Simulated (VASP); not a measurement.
Hf:

```
Hf
1.0
    -1.80500    1.80500    1.80500
     1.80500   -1.80500    1.80500
     1.80500    1.80500   -1.80500
Hf
1
Cartesian
  0.0000 0.0000 0.0000
```

This isn't the form of Hf at room conditions, which is hcp.

Base run:

| Item | Value |
| --- | --- |
| Program | VASP 6.6.1 |
| Functional | PBEsol |
| Potentials or basis | VASP PAW PBE potentials, release 64 (Hf_pv) |
| Cutoff | 500 eV |
| k mesh | 13 × 13 × 13 |
| Occupations | fermi-dirac, width 0.05 eV |
| Spin | collinear spin |
| Starting moments | [0.2] μB |
| Fixed moment | 0.2 μB |

Its results: pressure -9.2 GPa; site moments Hf +0.13 μB.

The run is repeated on the same cell with these changes: fixed moment from 0.2 μB to 1.6 μB; moments at the start from [0.2] to [1.6]. What comes out?

Pressure -5.4 GPa; site moments Hf +1.07 μB.

Caveats: the cell stands under tension; the PAW data sets were made with another functional, which shifts forces and pressure a little; the total moment is fixed, so each spin has its own Fermi level and the state may be an excited one.

Cost: of two timed runs behind this (PBEsol single point), the shorter took 15 s of wall time and the longer 59 s, on one MPI rank of AMD EPYC (Zen 3) or Intel Xeon 8481C. Launch command: `mpirun -np 1 vasp_std > vasp.out`. The hosts were shared with other jobs.
